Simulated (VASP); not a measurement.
The system is Ni.

```
Ni
1.0
     0.00000    1.76194    1.76194
     1.76194    0.00000    1.76194
     1.76194    1.76194    0.00000
Ni
1
Direct
  0.00000 0.00000 0.00000
```

* Program: VASP 6.6.1
* Task: relaxation of cell and atoms
* Functional: PBEsol
* Potentials or basis: VASP PAW PBE potentials, release 64 (Ni)
* Cutoff: 600 eV
* k mesh: 15 × 15 × 15
* Occupations: fermi-dirac, width 0.05 eV
* Spin: collinear spin, ferromagnetic start
* Starting moments: [0.8] μB

At the start: pressure -10.4 GPa; volume 10.94 Å³/atom.

**Question.** How do energy, volume and symmetry change on relaxing?

**Answer.** Over 3 steps the energy falls by 19.1 meV/atom and the volume is 10.39 Å³/atom (-5.0 %); space group Fm-3m (No. 225, to 0.1 Å) before and after; moment 0.64 μB per cell.

The path:
```
step  energy change (eV)  largest force (eV/Å)  pressure (GPa)  volume (Å³)
   1              0.0000                0.0000          -10.45        10.94
   2              0.0026                0.0000           13.73         9.85
   3             -0.0191                0.0000           -0.09        10.39
```

Final structure:
```cif
data_structure
_symmetry_space_group_name_H-M 'P 1'
_symmetry_Int_Tables_number 1
_cell_length_a 2.4492
_cell_length_b 2.4492
_cell_length_c 2.4492
_cell_angle_alpha 60.000
_cell_angle_beta 60.000
_cell_angle_gamma 60.000
_cell_volume 10.39
loop_
_atom_site_label
_atom_site_type_symbol
_atom_site_fract_x
_atom_site_fract_y
_atom_site_fract_z
_atom_site_occupancy
Ni1 Ni 0.00000 0.00000 0.00000 1
```

Caveat: the PAW data sets were made with another functional, which shifts forces and pressure a little.

Time and hardware: the PBEsol cell relaxation behind this needed 29 s (wall time) on one MPI rank of Intel Xeon 6975P-C (Granite Rapids). Command: `mpirun -np 1 vasp_std > vasp.out`. The host was shared with other jobs.
